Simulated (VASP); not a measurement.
Set up this calculation in VASP 6.6.1, as the native input.

```
Task                   : single point
Functional             : PBE
Potentials or basis    : VASP PAW PBE potentials, release 64 (Cs_sv, I)
Cutoff                 : 500 eV
k mesh                 : 3 × 3 × 3
Occupations            : gaussian, width 0.1 eV
Spin                   : no spin polarisation
Dipole correction      : no
Further INCAR settings : ALGO = Normal; EDIFF = 1e-06; NBANDS = 28
```

The structure of Cs3I2 lies in POSCAR:

```
Cs3I2
1.0
    4.6851910238      2.7049962988      4.7680085929
   -4.6851910238      2.7049962988      4.7680085929
    0.0000000000     -5.4099925976      4.7680085929
Cs I
3 2
Direct
    0.0000000000      0.5000000000      0.0000000000
    0.5000000000      0.0000000000      0.0000000000
    0.0000000000      0.0000000000      0.5000000000
    0.6524474634      0.6524474634      0.6524474634
    0.3475525366      0.3475525366      0.3475525366
```

This cell differs from its parent crystal: atoms taken out.

These files were run (other wordings do the same):

INCAR

```
SYSTEM = Cs3I2
PREC     = Accurate       ! precision mode
ENCUT    = 500            ! plane-wave cutoff, eV
EDIFF    = 1E-6           ! SCF threshold, eV
ISMEAR   = 0              ! smearing method
SIGMA    = 0.1            ! smearing width, eV
LREAL    = .FALSE.        ! projectors in reciprocal space
LASPH    = .TRUE.         ! aspherical terms in the spheres
NELM     = 120            ! most SCF steps
ALGO     = Normal         ! electronic algorithm
ISIF     = 2              ! what is computed and relaxed
LWAVE    = .FALSE.        ! write WAVECAR
LCHARG   = .FALSE.        ! write CHGCAR
GGA      = PE             ! functional
NBANDS   = 28             ! bands
GGA_COMPAT= .FALSE.
```

KPOINTS

```
regular mesh
0
G
  3 3 3
  0 0 0
```

Potentials or basis: VASP PAW PBE potentials, release 64 (Cs_sv, I).

Launch:

```console
$ cat potpaw_PBE.64/Cs_sv/POTCAR potpaw_PBE.64/I/POTCAR > POTCAR
$ mpirun -np 1 vasp_std > vasp.out
```

It gave:

```yaml
Pressure: 0.1 GPa
Largest_force: 0.022 eV/Å
Band_gap_on_the_k_mesh: zero (an odd number of electrons rules out a gap without spin polarisation)
```

Caveat: the cell differs from its parent crystal (atoms taken out); spin-orbit coupling is left out, which moves the levels of the heavy elements.

Run time: 96 s on 1 thread of Intel(R) Xeon(R) Processor (Emerald Rapids) (shared host), peak memory 0.41 GiB.
